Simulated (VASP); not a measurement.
# SiMo12 in VASP: single point with PBE

Aim: the single point of SiMo12 with PBE.

Program: VASP 6.6.1. These are calculated values, not measurements. Logs are shortened: lines on timing, memory, paths and dates and some standing lists are left out, and cuts for length are marked.

**1. The cell of the first run**

The cell holds a slab with vacuum, 13 atoms: a = 5.474 Å, b = 5.474 Å, c = 19.808 Å, α = 90.00°, β = 90.00°, γ = 109.47°.

**2. Single point, PBE**

File INCAR:

```
ALGO = Normal
DIPOL = 0.5 0.5 0.328
EDIFF = 1E-6
ENCUT = 520
GGA = PE
IDIPOL = 3
ISIF = 2
ISMEAR = 0
LASPH = True
LCHARG = False
LDIPOL = True
LREAL = False
LWAVE = False
NBANDS = 98
NELM = 60
PREC = Accurate
SIGMA = 0.1
```

File KPOINTS:

```
k-points
0
Gamma
  5 5 1
```

File POSCAR:

```
SiMo12
1.0
    5.4740406976      0.0000000000      0.0000000000
   -1.8246802325      5.1609750637      0.0000000000
    0.0000000000      0.0000000000     19.8082144280
Mo Si
12 1
Direct
    0.2500000000      0.2500000000      0.2019364246
    0.2500000000      0.7500000000      0.2019364246
    0.7500000000      0.2500000000      0.2019364246
    0.7500000000      0.7500000000      0.2019364246
    0.0000000000      0.0000000000      0.3106872620
    0.0000000000      0.5000000000      0.3106872620
    0.5000000000      0.0000000000      0.3106872620
    0.5000000000      0.5000000000      0.3106872620
    0.2500000000      0.2500000000      0.4194327792
    0.2500000000      0.7500000000      0.4194327792
    0.7500000000      0.2500000000      0.4194327792
    0.7500000000      0.7500000000      0.4194327792
    0.2500000000      0.3333333333      0.5342330733
```

Potentials or basis: VASP PAW PBE potentials, release 64 (Mo_sv, Si).

Started as:

```console
$ cat potpaw_PBE.64/Mo_sv/POTCAR potpaw_PBE.64/Si/POTCAR > POTCAR
$ mpirun -np 1 vasp_std > vasp.out
```

OUTCAR:

```text
EDIFF = 1E-6
   ENCUT = 520
   GGA = PE
   ISIF = 2
   ISMEAR = 0
   LASPH = True
   LREAL = False
   NELM = 60
   PREC = Accurate

 ion  position               nearest neighbor table
   1  0.250  0.250  0.202-   5 2.67   8 2.67   3 2.74   3 2.74   2 2.74   2 2.74   7 3.10   6 3.10
                             4 3.16   4 3.16
   2  0.250  0.750  0.202-   6 2.67   7 2.67   4 2.74   4 2.74   1 2.74   1 2.74   5 3.10   8 3.10
                             3 3.16   3 3.16
   3  0.750  0.250  0.202-   6 2.67   7 2.67   1 2.74   1 2.74   4 2.74   4 2.74   5 3.10   8 3.10
                             2 3.16   2 3.16
   4  0.750  0.750  0.202-   5 2.67   8 2.67   2 2.74   2 2.74   3 2.74   3 2.74   7 3.10   6 3.10
                             1 3.16   1 3.16
   5  0.000  0.000  0.311-   9 2.67  12 2.67   1 2.67   4 2.67   7 2.74   7 2.74   6 2.74   6 2.74
                            11 3.10  10 3.10   3 3.10   2 3.10   8 3.16   8 3.16
   6  0.000  0.500  0.311-  10 2.67  11 2.67   2 2.67   3 2.67   8 2.74   8 2.74   5 2.74   5 2.74
                             9 3.10  12 3.10   1 3.10   4 3.10   7 3.16   7 3.16
   7  0.500  0.000  0.311-  10 2.67  11 2.67   2 2.67   3 2.67   5 2.74   5 2.74   8 2.74   8 2.74
                             9 3.10  12 3.10   1 3.10   4 3.10   6 3.16   6 3.16
   8  0.500  0.500  0.311-   9 2.67  12 2.67   1 2.67   4 2.67   6 2.74   6 2.74   7 2.74   7 2.74
                            11 3.10  10 3.10   3 3.10   2 3.10   5 3.16   5 3.16
   9  0.250  0.250  0.419-  13 2.32   8 2.67   5 2.67  11 2.74  11 2.74  10 2.74  10 2.74   6 3.10
                             7 3.10  12 3.16  12 3.16
  10  0.250  0.750  0.419-   6 2.67   7 2.67  12 2.74  12 2.74   9 2.74   9 2.74   5 3.10   8 3.10
                            11 3.16  11 3.16  13 3.22
  11  0.750  0.250  0.419-   6 2.67   7 2.67   9 2.74   9 2.74  12 2.74  12 2.74   5 3.10   8 3.10
                            10 3.16  10 3.16
  12  0.750  0.750  0.419-   5 2.67   8 2.67  10 2.74  10 2.74  11 2.74  11 2.74   7 3.10   6 3.10
                             9 3.16   9 3.16
  13  0.250  0.333  0.534-   9 2.32  10 3.22

  LATTYP: Found a base centered orthorhombic cell.
 ALAT       =     6.3208777407
 B/A-ratio  =     1.4142135624
 C/A-ratio  =     3.1337759154

  Lattice vectors:

 A1 = (   5.4740406976,   0.0000000000,   0.0000000000)
 A2 = (  -1.8246802325,   5.1609750637,   0.0000000000)
 A3 = (   0.0000000000,   0.0000000000,  19.8082144280)

Analysis of symmetry for initial positions (statically):
=====================================================================
 Subroutine PRICEL returns:
 Original cell was already a primitive cell.

 Routine SETGRP: Setting up the symmetry group for a
 base centered orthorhombic supercell.

 Subroutine GETGRP returns: Found  1 space group operations
 (whereof  1 operations were pure point group operations)
 out of a pool of  8 trial point group operations.
[... 151 lines left out ...]
   LHFCALC =     F    Hartree Fock is set to
   AEXX    =    0.0000 exact exchange contribution
   IVDW    =     0    specifies the selected vdW correction
   LEPSILON=     F    determine dielectric tensor
   LRPA    =     F    only Hartree local field effects (RPA)
 non-spin polarized calculation
 Gauss-broadening in eV      SIGMA  =   0.10
  energy-cutoff  :      520.00
  volume of cell :      559.61
 maximum number of plane-waves:     15102
 NGX is ok and might be reduce to    42

 dipolmoment           0.000000      0.000000     -0.006643 electrons x Angstroem

 number of electron     171.9999986 magnetization

 dipolmoment           0.000000      0.000000      0.046086 electrons x Angstroem

 Free energy of the ion-electron system (eV)
  ---------------------------------------------------
  ext. energy  EPLUGINS =         0.00000000
  ---------------------------------------------------
  free energy    TOTEN  =      -125.98896636 eV

  energy without entropy =     -125.91998715  energy(sigma->0) =     -125.95447675

 E-fermi :   1.5037     XC(G=0):  -5.9488

 val. band max:        1.4942767855   @ k =  -0.4000   0.2000   0.0000
 cond. band min:       1.5110678592   @ k =   0.4000   0.4000   0.0000
 fundamental gap:      0.0167910737
 Fermi energy:         1.5036536812

 k-point     1 :       0.0000    0.0000    0.0000
  band No.  band energies     occupation
      1     -59.7094      2.00000
      2     -59.5317      2.00000
      3     -59.5262      2.00000
      4     -59.4708      2.00000
      5     -59.4495      2.00000
      6     -59.3985      2.00000
[... 1302 lines left out ...]
     97       2.3750      0.00000
     98       2.4130      0.00000

------------------------ aborting loop because EDIFF is reached ----------------------------------------

 vacuum level on the upper side and lower side of the slab       (xc-potential included)        -0.041        -0.256

  FORCE on cell =-STRESS in cart. coord.  units (eV):
  Direction    XX          YY          ZZ          XY          YZ          ZX
  --------------------------------------------------------------------------------------
  -------------------------------------------------------------------------------------
  Total      -10.0954267     -9.6355532      2.2801444     -0.2959993      0.9671591     -0.1697968
  in kB      -28.9034811    -27.5868508      6.5281155     -0.8474542      2.7690028     -0.4861330
  external PRESSURE =     -16.6540721 kB  Pullay stress =       0.0000000 kB

 VOLUME and BASIS-vectors are now :
 -----------------------------------------------------------------------------
  energy-cutoff  :      520.00
  volume of cell :      559.61
      direct lattice vectors                 reciprocal lattice vectors
     5.474040698  0.000000000  0.000000000     0.182680410  0.064587278  0.000000000
    -1.824680232  5.160975064  0.000000000     0.000000000  0.193761835  0.000000000
     0.000000000  0.000000000 19.808214428     0.000000000  0.000000000  0.050484106

 POSITION                                       TOTAL-FORCE (eV/Angst)
 -----------------------------------------------------------------------------------
      0.91234      1.29024      4.00000         0.019924     -0.000567      0.041071
      0.00000      3.87073      4.00000        -0.010550      0.011645     -0.079570
      3.64936      1.29024      4.00000         0.014660      0.000647     -0.084786
      2.73702      3.87073      4.00000        -0.000113      0.014300      0.232606
      0.00000      0.00000      6.15416        -0.145018     -0.179652     -0.545437
     -0.91234      2.58049      6.15416        -0.149466      0.029754     -0.121135
      2.73702      0.00000      6.15416         0.084097     -0.087618     -0.042824
      1.82468      2.58049      6.15416         0.192606      0.264787     -0.583063
      0.91234      1.29024      8.30821        -0.108732     -0.393269     -0.353911
      0.00000      3.87073      8.30821         0.067637     -0.157554      0.807537
      3.64936      1.29024      8.30821        -0.050456      0.007285      0.720212
      2.73702      3.87073      8.30821         0.131478     -0.010313     -0.009587
      0.76028      1.72033     10.58220        -0.046067      0.500555      0.018886
 -----------------------------------------------------------------------------------
    total drift:                                0.000061      0.000070      0.001282

  FREE ENERGIE OF THE ION-ELECTRON SYSTEM (eV)
  ---------------------------------------------------
  free  energy   TOTEN  =      -125.9889663571 eV

  energy  without entropy=     -125.9199871458  energy(sigma->0) =     -125.95447675

 vacuum level on the upper side and lower side of the slab         6.264         6.034
```

stdout:

```text
POSCAR found type information on POSCAR MoSi
 POSCAR found :  2 types and      13 ions
 scaLAPACK will be used
 LDA part: xc-table for (Slater+PW92), standard interpolation
 POSCAR, INCAR and KPOINTS ok, starting setup
 FFT: planning ... GRIDC
 FFT: planning ... GRID_SOFT
 FFT: planning ... GRID
 WAVECAR not read
 entering main loop
```

Wall time 22 min (1 thread of Intel Xeon 6975P-C (Granite Rapids), shared host); peak memory 0.84 GiB.

Results:

```yaml
Free_energy: -125.9890 eV
Largest_force: 0.826 eV/Å
Band_gap_on_the_k_mesh: zero (bands 86 and 87 overlap by 1.69 eV)
```

Forces in eV/Å, atoms in the order of the input:
```
Mo   0.020 -0.001  0.041
Mo  -0.011  0.012 -0.080
Mo   0.015  0.001 -0.085
Mo   0.000  0.014  0.233
Mo  -0.145 -0.180 -0.545
Mo  -0.149  0.030 -0.121
Mo   0.084 -0.088 -0.043
Mo   0.193  0.265 -0.583
Mo  -0.109 -0.393 -0.354
Mo   0.068 -0.158  0.808
Mo  -0.050  0.007  0.720
Mo   0.131 -0.010 -0.010
Si  -0.046  0.501  0.019
```

Levels at points of the mesh, in eV from the Fermi level:
```
           k point  band 83  band 84  band 85  band 86  band 87  band 88  band 89  band 90
(0.00, 0.00, 0.00)     0.26     0.34     1.03     1.15     1.29     1.32     1.34     1.38
```
